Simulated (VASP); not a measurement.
# Cr (Fm-3m) in VASP: a series of runs, part 2 of 2

VASP 6.6.1.

## 5. Single point, r2SCAN

This run uses another cell than the first one, of 11.65 Å³/atom, 1.136 times its volume.

POSCAR

```
Cr
1.0
    0.0000000000      1.7991902402      1.7991902402
    1.7991902402      0.0000000000      1.7991902402
    1.7991902402      1.7991902402      0.0000000000
Cr
1
Direct
    0.0000000000      0.0000000000      0.0000000000
```

INCAR.step1

```
PREC     = Accurate       # precision mode
ENCUT    = 520            # plane-wave cutoff, eV
ISMEAR   = -1             # smearing method
SIGMA    = 0.1            # smearing width, eV
LREAL    = F              # projectors in reciprocal space
LASPH    = T              # aspherical terms in the spheres
NELM     = 60             # most SCF steps
NBANDS   = 12             # bands
GGA      = PE             # functional
ALGO     = Normal         # electronic algorithm
EDIFF    = 1E-4           # SCF threshold, eV
LWAVE    = T              # write WAVECAR
LCHARG   = F              # write CHGCAR
```

INCAR.step2

```
PREC     = Accurate       # precision mode
ENCUT    = 520            # plane-wave cutoff, eV
EDIFF    = 1E-6           # SCF threshold, eV
ISMEAR   = -1             # smearing method
SIGMA    = 0.1            # smearing width, eV
LREAL    = F              # projectors in reciprocal space
LASPH    = T              # aspherical terms in the spheres
NELM     = 60             # most SCF steps
ALGO     = Normal         # electronic algorithm
ISIF     = 2              # what is computed and relaxed
LWAVE    = F              # write WAVECAR
LCHARG   = F              # write CHGCAR
METAGGA  = R2SCAN         # meta-GGA
LMIXTAU  = T            
NBANDS   = 12             # bands
ISTART   = 1
```

KPOINTS

```
regular mesh
0
Gamma
  17 17 17
```

Potentials or basis: VASP PAW PBE potentials, release 64 (Cr_pv).

Command:

```sh
$ cat potpaw_PBE.64/Cr_pv/POTCAR > POTCAR
$ cp INCAR.step1 INCAR
$ mpirun -np 1 vasp_std > vasp.out
$ cp INCAR.step2 INCAR
$ mpirun -np 1 vasp_std > vasp.out
```

OUTCAR:

```text
PREC = Accurate
   ENCUT = 520
   EDIFF = 1E-6
   ISMEAR = -1
   LREAL = F
   LASPH = T
   NELM = 60
   ISIF = 2
   METAGGA = R2SCAN
   ISTART = 1

 ion  position               nearest neighbor table
   1  0.000  0.000  0.000-

  LATTYP: Found a face centered cubic cell.
 ALAT       =     3.5983804804

  Lattice vectors:

 A1 = (   0.0000000000,   1.7991902402,   1.7991902402)
 A2 = (   1.7991902402,   0.0000000000,   1.7991902402)
 A3 = (   1.7991902402,   1.7991902402,   0.0000000000)

Analysis of symmetry for initial positions (statically):
=====================================================================
 Subroutine PRICEL returns:
 Original cell was already a primitive cell.

 Routine SETGRP: Setting up the symmetry group for a
 face centered cubic supercell.

 Subroutine GETGRP returns: Found 48 space group operations
 (whereof 48 operations were pure point group operations)
 out of a pool of 48 trial point group operations.

The static configuration has the point symmetry O_h .

Analysis of symmetry for dynamics (positions and initial velocities):
=====================================================================
 Subroutine PRICEL returns:
 Original cell was already a primitive cell.

 Routine SETGRP: Setting up the symmetry group for a
 face centered cubic supercell.

 Subroutine GETGRP returns: Found 48 space group operations
 (whereof 48 operations were pure point group operations)
 out of a pool of 48 trial point group operations.

The dynamic configuration has the point symmetry O_h .

 Subroutine INISYM returns: Found 48 space group operations
 (whereof 48 operations are pure point group operations),
 and found     1 'primitive' translations

----------------------------------------------------------------------------------------

                                     Primitive cell
[... 107 lines left out ...]
   IMIX   =      4    mixing-type and parameters
     AMIX     =   0.40;   BMIX     =  1.00
     AMIX_MAG =   1.60;   BMIX_MAG =  1.00
  volume/ion in A,a.u.               =      11.65        78.61
  Fermi-wavevector in a.u.,A,eV,Ry     =   1.653414  3.124499 37.195286  2.733776
  Thomas-Fermi vector in A             =   2.741856
   LORBIT       =      0    0 simple, 1 ext, 2 COOP (PROOUT), +10 PAW based schemes
   METAGGA = R2SCAN    functional components
   LHFCALC =     F    Hartree Fock is set to
   AEXX    =    0.0000 exact exchange contribution
   IVDW    =     0    specifies the selected vdW correction
   LEPSILON=     F    determine dielectric tensor
   LRPA    =     F    only Hartree local field effects (RPA)
 non-spin polarized calculation
  energy-cutoff  :      520.00
  volume of cell :       11.65
 maximum number of plane-waves:       331
   NGX =  9   NGY =  9   NGZ =  9

 number of electron      12.0000009 magnetization

 Free energy of the ion-electron system (eV)
  ---------------------------------------------------
  ext. energy  EPLUGINS =         0.00000000
  ---------------------------------------------------
  free energy    TOTEN  =       -14.37798180 eV

  energy without entropy =      -14.32433710  energy(sigma->0) =      -14.35115945

 E-fermi :  10.5789     XC(G=0): -14.9090

 val. band max:       10.5595561371   @ k =   0.1765   0.1176   0.0000
 cond. band min:      10.5796930228   @ k =   0.1765   0.1176   0.0000
 fundamental gap:      0.0201368857
 Fermi energy:        10.5789348843

 k-point     1 :       0.0000    0.0000    0.0000
  band No.  band energies     occupation
      1     -33.4022      2.00000
      2     -33.4021      2.00000
      3     -33.4021      2.00000
      4       2.4248      2.00000
      5      10.0761      1.98698
      6      10.0762      1.98698
      7      10.0762      1.98698
      8      12.1379      0.00000
      9      12.1379      0.00000
     10      14.0936      0.00000
     11      31.0639      0.00000
     12      37.3508      0.00000
[... 331 lines left out ...]
 k-point    24 :      -0.1176    0.0588    0.0000
  band No.  band energies     occupation
      1     -33.5856      2.00000
      2     -33.4480      2.00000
      3     -33.4169      2.00000
      4       3.3371      2.00000
      5       9.6424      1.99983
      6      10.3497      1.81646
      7      10.3580      1.80225
      8      11.8450      0.00001
      9      12.1822      0.00000
     10      14.0915      0.00000
     11      30.9619      0.00000
     12      32.9739      0.00000

 [... further k-points ...]
[... 5 lines left out ...]
  --------------------------------------------------------------------------------------
  -------------------------------------------------------------------------------------
  Total        0.0509095      0.0509095      0.0509095     -0.0000000      0.0000000     -0.0000000
  in kB        7.0024171      7.0024171      7.0024171     -0.0000000      0.0000000     -0.0000000
  external PRESSURE =       7.0024171 kB  Pullay stress =       0.0000000 kB

 VOLUME and BASIS-vectors are now :
 -----------------------------------------------------------------------------
  energy-cutoff  :      520.00
  volume of cell :       11.65
      direct lattice vectors                 reciprocal lattice vectors
     0.000000000  1.799190240  1.799190240    -0.277902797  0.277902797  0.277902797
     1.799190240  0.000000000  1.799190240     0.277902797 -0.277902797  0.277902797
     1.799190240  1.799190240  0.000000000     0.277902797  0.277902797 -0.277902797

 POSITION                                       TOTAL-FORCE (eV/Angst)
 -----------------------------------------------------------------------------------
      0.00000      0.00000      0.00000        -0.000000      0.000000     -0.000000
 -----------------------------------------------------------------------------------
    total drift:                                0.000000      0.000000      0.000000

  FREE ENERGIE OF THE ION-ELECTRON SYSTEM (eV)
  ---------------------------------------------------
  free  energy   TOTEN  =       -14.3779817954 eV

  energy  without entropy=      -14.3243371001  energy(sigma->0) =      -14.35115945
```

OSZICAR.step1:

```text
N       E                     dE             d eps       ncg     rms          rms(c)
DAV:   1     0.796013901764E+02    0.79601E+02   -0.71069E+03  3976   0.120E+03
DAV:   2    -0.953025956050E+01   -0.89132E+02   -0.86160E+02  4020   0.296E+02
DAV:   3    -0.107146446690E+02   -0.11844E+01   -0.11759E+01  4484   0.408E+01
DAV:   4    -0.107209520345E+02   -0.63074E-02   -0.63071E-02  4280   0.298E+00
DAV:   5    -0.107210282514E+02   -0.76217E-04   -0.76217E-04  4412   0.301E-01    0.125E+01
DAV:   6    -0.917838752940E+01    0.15426E+01   -0.38548E+00  4176   0.348E+01    0.175E+00
DAV:   7    -0.915950242986E+01    0.18885E-01   -0.70430E-02  4048   0.387E+00    0.889E-01
DAV:   8    -0.914947049930E+01    0.10032E-01   -0.29382E-03  4372   0.836E-01    0.152E-01
DAV:   9    -0.914932621596E+01    0.14428E-03   -0.58266E-04  4024   0.392E-01    0.399E-02
DAV:  10    -0.914932768290E+01   -0.14669E-05   -0.98563E-06  2000   0.379E-02
   1 F= -.91493277E+01 E0= -.91208013E+01  d E =-.570528E-01
```

Run time: 2.5 min. Hardware: 1 thread of Intel Xeon 8259CL, shared host; peak memory 0.14 GiB.

What came out:

```
Free energy            : -14.3780 eV
Pressure               : 0.7 GPa
Band gap on the k mesh : zero (band 6 reaches 13.36 eV, above the bottom of band 7 at 10.08 eV)
```

Caveat: the PAW data sets were made with another functional, which shifts forces and pressure a little; the run has no spin polarisation. Spin polarisation is off, so any magnetic state and its effect on volume and gap are missing.

## 6. The runs side by side

| cell | gap on the mesh (eV) | pressure (GPa) |
| --- | --- | --- |
| a = 2.438 Å, angles 60.0°, 1 atom | none | 43.4 |
| a = 2.475 Å, angles 60.0°, 1 atom | none | 26.2 |
| a = 2.510 Å, angles 60.0°, 1 atom | none | 12.2 |
| a = 2.544 Å, angles 60.0°, 1 atom | none | 0.7 |

Alike in all rows: task single point; level r2SCAN; potentials or basis VASP PAW PBE potentials, release 64 (Cr_pv); no spin polarisation; k mesh 17 × 17 × 17; cutoff (eV) 520; smearing fermi-dirac 0.1 eV.

Caveats: the PAW data sets were made with another functional, which shifts forces and pressure a little; the run has no spin polarisation.

Absolute energies hang on the potentials; compare differences alone.
